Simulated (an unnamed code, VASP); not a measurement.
Two plane-wave programs on Mo3H

The input INCAR:

```
SYSTEM = Mo3H
PREC = Accurate
ENCUT = 520
EDIFF = 1E-6
ISMEAR = 0
SIGMA = 0.1
LREAL = .False.
LASPH = .True.
NELM = 150
ALGO = Normal
ISIF = 2
LWAVE = .False.
LCHARG = .False.
ISPIN = 2
MAGMOM = 0 0 0 1
LORBIT = 11
LMAXMIX = 4
LDIPOL = .True.
IDIPOL = 3
DIPOL = 0.5 0.5 0.333
GGA = PE
NBANDS = 34
```

KPOINTS

```
regular mesh
0
Gamma
  10 10 1
  0 0 0
```

POSCAR

```
Mo3H
1.0
    2.7370454666      0.0000000000      0.0000000000
   -0.9123484889      2.5805112132      0.0000000000
    0.0000000000      0.0000000000     21.3082440588
Mo H
3 1
Direct
    0.5000000000      0.5000000000      0.1877207708
    0.0000000000      0.0000000000      0.2888166433
    0.5000000000      0.5000000000      0.3899074948
    0.6666666667      0.6666666667      0.4668730108
```

Input for the unnamed code:

```yaml
crystal:
  lattice:
    - [2.7370454666, 0.0, 0.0]
    - [-0.9123484889, 2.5805112132, 0.0]
    - [0.0, 0.0, 21.3082440588]
  atoms:
    - { symbol: Mo, position: [0.5, 0.5, 0.1877207708] }
    - { symbol: Mo, position: [0.0, 0.0, 0.2888166433] }
    - { symbol: Mo, position: [0.5, 0.5, 0.3899074948] }
    - { symbol: H, position: [0.6666666667, 0.6666666667, 0.4668730108], spin: 1.0 }
basis:
  ecutwfc: 420
kpoints:
  mp_grid: { grid: [10, 10, 1] }
hamiltonian:
  xc: pbe
  pseudopotentials: { kind: paw, paw: { folder: soft_1 } }
scf:
  occupations: { method: gaussian, width: 0.1 }
output:
  forces: true
  eigenvalues: true
  populations: true
magnetization:
  spin_polarized: true
efield:
  axis: 3
  dipole_correction: true
  ramp_width: 0.04
```

Alike in both runs: task single point; functional PBE; k mesh 10 × 10 × 1; occupations gaussian, width 0.1 eV; collinear spin.

|  | VASP | unnamed code |
| --- | --- | --- |
| version | VASP 6.6.1 | unnamed code |
| potentials or method | VASP PAW PBE potentials, release 64 (Mo_sv, H) | scalar-relativistic, plane waves, PAW |
| plane-wave cutoff (eV) | 520 | 420 |
| valence electrons in the cell | 43 | 43 |

|  | VASP | unnamed code | unnamed code less VASP |
| --- | --- | --- | --- |
| gap on the k mesh at the Fermi level (eV) | none | none | - |
| rms of the force components (eV/Å) | 0.382 | 0.380 | -0.0025 |
| net moment per atom (μB) | 0.00 | 0.00 | 0.000 |

Atom by atom the forces differ by 0.011 eV/Å (rms over components). A gap of «none» marks a metal or a gap that the smearing closes. The functional is the same, so the differences come from potentials, cutoffs and numerics. The unnamed code's warnings: seeded moment not kept.

How long it took:

|  | unnamed code | VASP |
| --- | --- | --- |
| wall time | 61 s | not given |
| run on | 1 thread | 1 core |
| processor | Arm Neoverse V1 | Intel Xeon 6975P-C (Granite Rapids) |
| launch command | `dft run input.yaml --threads 1 --pin off --max-ram 3072MiB --backend cpu --events-out ev --progress --plain --runs-dir out` | `mpirun -np 1 vasp_std > vasp.out` |

Each run was timed once on a host shared with other jobs, which can slow it. A run may also have computed things that aren't shown. The unnamed code was a development build. These times show the scale of the cost.
